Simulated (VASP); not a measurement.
A run of VASP 6.6.1 is set up as follows.

Contents of INCAR:

```
SYSTEM = Al3InAs4
PREC     = Accurate       ! precision mode
ENCUT    = 500            ! plane-wave cutoff, eV
EDIFF    = 1E-6           ! SCF threshold, eV
ISMEAR   = 0              ! smearing method
SIGMA    = 0.02           ! smearing width, eV
LREAL    = .FALSE.        ! projectors in reciprocal space
LASPH    = .TRUE.         ! aspherical terms in the spheres
NELM     = 120            ! most SCF steps
ALGO     = Normal         ! electronic algorithm
ISIF     = 2              ! what is computed and relaxed
LWAVE    = .FALSE.        ! write WAVECAR
LCHARG   = .TRUE.         ! write CHGCAR
GGA      = PE             ! functional
LELF     = .TRUE.         ! ELF
LVHAR    = .TRUE.       
NBANDS   = 31             ! bands
GGA_COMPAT= .FALSE.
```

The input KPOINTS:

```
regular mesh
0
G
  8 8 8
  0 0 0
```

File POSCAR:

```
Al3InAs4
1.0
   -2.8891689479      2.8891689479      5.7695733362
    2.8891689479     -2.8891689479      5.7695733362
    2.8891689479      2.8891689479     -5.7695733362
Al In As
3 1 4
Direct
    0.7500000000      0.2500000000      0.5000000000
    0.5000000000      0.5000000000      0.0000000000
    0.2500000000      0.7500000000      0.5000000000
    0.0000000000      0.0000000000      0.0000000000
    0.8670580000      0.3940040000      0.0000000000
    0.6059960000      0.6059960000      0.4730540000
    0.3940040000      0.8670580000      0.0000000000
    0.1329420000      0.1329420000      0.5269460000
```

Potentials or basis: VASP PAW PBE potentials, release 64 (Al, In_d, As).

Launch:

```console
$ cat potpaw_PBE.64/Al/POTCAR potpaw_PBE.64/In_d/POTCAR potpaw_PBE.64/As/POTCAR > POTCAR
$ mpirun -np 1 vasp_std > vasp.out
```

Predict the largest force.

0.009 eV/Å.

What does it give for the pressure?

2.2 GPa.

Predict the band gap on the k mesh.

1.36 eV.

Forces in eV/Å, atoms in the order of the input:
```
Al   0.000  0.000  0.000
Al   0.000  0.000  0.000
Al   0.000  0.000  0.000
In   0.000  0.000  0.000
As   0.003 -0.003  0.008
As  -0.003 -0.003 -0.008
As  -0.003  0.003  0.008
As   0.003  0.003 -0.008
```

Caveat: spin-orbit coupling is left out, which moves the levels of the heavy elements. A k mesh can miss the band edges.

Cost: the PBE single point behind this (8 atoms in its input) needed 11 min (wall time) on one MPI rank of virtual AMD Turin. The host was shared with other jobs.
